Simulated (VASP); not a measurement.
Here is a VASP 6.6.1 calculation.

INCAR

```
  ALGO = Normal
  EDIFF = 1E-6
  ENCUT = 500
  GGA = PE
  GGA_COMPAT = F
  ISIF = 2
  ISMEAR = -1
  LASPH = T
  LCHARG = F
  LREAL = F
  LWAVE = F
  NBANDS = 10
  NELM = 120
  PREC = Accurate
  SIGMA = 0.1
```

Contents of KPOINTS:

```
k-points
0
Gamma
  16 16 16
```

Contents of POSCAR:

```
I
1.0
   -1.7472978115      1.7472978115      1.7472978115
    1.7472978115     -1.7472978115      1.7472978115
    1.7472978115      1.7472978115     -1.7472978115
I
1
Direct
    0.0000000000      0.0000000000      0.0000000000
```

Potentials or basis: VASP PAW PBE potentials, release 64 (I).

The run is started by

```bash
$ cat potpaw_PBE.64/I/POTCAR > POTCAR
$ mpirun -np 1 vasp_std > vasp.out
```

Predict the band gap on the k mesh.

zero (an odd number of electrons rules out a gap without spin polarisation).

Predict the pressure.

46.8 GPa.

Caveat: the cell stands under pressure; spin-orbit coupling is left out, which moves the levels of the heavy elements; an odd number of electrons without spin polarisation forces a metal; a magnetic or distorted state may lie lower.

Time and hardware: the PBE single point behind this took 13 s of wall time on one MPI rank of Intel Xeon 8481C. The host was shared with other jobs.
